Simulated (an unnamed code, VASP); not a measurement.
# Two plane-wave programs on Pb

```xyz
1
Lattice="0.0000 2.5264 2.5264 2.5264 0.0000 2.5264 2.5264 2.5264 0.0000" Properties=species:S:1:pos:R:3 pbc="T T T"
Pb    0.0000    0.0000    0.0000
```

Alike in both runs: functional PBE; k mesh 12 × 12 × 12; occupations gaussian, width 0.1 eV; no spin polarisation.

The unnamed code relaxed the structure, and its values are those at the end. VASP's run is a single point on that final structure, the one shown.

|  | VASP | unnamed code |
| --- | --- | --- |
| version | VASP 6.6.1 | unnamed code |
| potentials or method | VASP PAW PBE potentials, release 64 (Pb_d), cutoff 500 eV | scalar-relativistic, plane waves, PAW |
| valence electrons in the cell | 14 | 14 |

|  | VASP | unnamed code | unnamed code less VASP |
| --- | --- | --- | --- |
| gap on the k mesh at the Fermi level (eV) | none | none | - |
| pressure (GPa) | -0.1 | -0.1 | +0.05 |

A gap of «none» marks a metal or a gap that the smearing closes. The functional is the same, so the differences come from potentials, cutoffs and numerics.

Spin-orbit coupling is off throughout.

Time and hardware:

|  | unnamed code | VASP |
| --- | --- | --- |
| wall time | 3.1 s | not given |
| run on | 2 threads | 1 core |
| processor | Arm Neoverse V1 | Intel Xeon Platinum 8488C (Sapphire Rapids) |
| launch command | `dft run input.yaml --threads 2 --pin off --max-ram 5120MiB --backend cpu --events-out ev --progress --plain --runs-dir out` | `mpirun -np 1 vasp_std > vasp.out` |

Each time is that of a single run on a shared host, so it is rough. The unnamed code's time covers its whole relaxation, of 3 steps. The unnamed code was a development build.
